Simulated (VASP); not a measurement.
# Al2O3: single point with r2SCAN

Al2O3:

```
Al O
1.0
     2.40394    1.38792    4.37421
    -2.40394    1.38792    4.37421
     0.00000   -2.77583    4.37421
Al O
4 6
Direct
  0.64792 0.64792 0.64792
  0.85208 0.85208 0.85208
  0.14792 0.14792 0.14792
  0.35208 0.35208 0.35208
  0.44366 0.05634 0.75000
  0.94366 0.25000 0.55634
  0.05634 0.75000 0.44366
  0.75000 0.44366 0.05634
  0.25000 0.55634 0.94366
  0.55634 0.94366 0.25000
```

```yaml
Program: VASP 6.6.1
Task: single point
Functional: r2SCAN
Potentials_or_basis: VASP PAW PBE potentials, release 64 (Al, O)
Cutoff: 660 eV
k_mesh: 2 × 2 × 2
Occupations: fermi-dirac, width 0.01 eV
Spin: no spin polarisation
```

```json
{
 "Pressure": "-8.3 GPa",
 "Largest force": "0.025 eV/Å",
 "Band gap on the k mesh": "6.76 eV"
}
```

Forces on the atoms (eV/Å):
```
Al   0.000  0.000  0.025
Al   0.000  0.000 -0.025
Al   0.000  0.000  0.025
Al   0.000  0.000 -0.025
O    0.023  0.000  0.000
O    0.012  0.020  0.000
O   -0.012 -0.020  0.000
O   -0.012  0.020  0.000
O    0.012 -0.020  0.000
O   -0.023  0.000  0.000
```

Stress tensor (GPa, compression positive):
```
-8.37  0.00  0.00
 0.00 -8.37  0.00
 0.00  0.00 -8.14
```

Levels at points of the mesh, in eV from the valence-band top:
```tsv
k point	band 21	band 22	band 23	band 24	band 25	band 26	band 27	band 28
(0.00, 0.00, 0.00)	-0.49	-0.05	-0.05	0.00	6.76	9.87	11.53	12.31
(0.50, 0.00, 0.00)	-0.89	-0.89	-0.27	-0.27	10.10	10.10	10.37	10.37
(0.50, 0.50, 0.00)	-1.01	-0.89	-0.74	-0.25	10.39	10.42	10.57	11.14
(0.50, 0.50, 0.50)	-0.38	-0.38	-0.38	-0.38	9.29	9.29	11.89	11.89
```

It took 110 s on 1 thread of Intel Xeon 8481C, with other jobs on the host, peak memory 0.34 GiB.

Caveat: the k points lie up to 0.79 Å⁻¹ apart; the PAW data sets were made with another functional, which shifts forces and pressure a little.
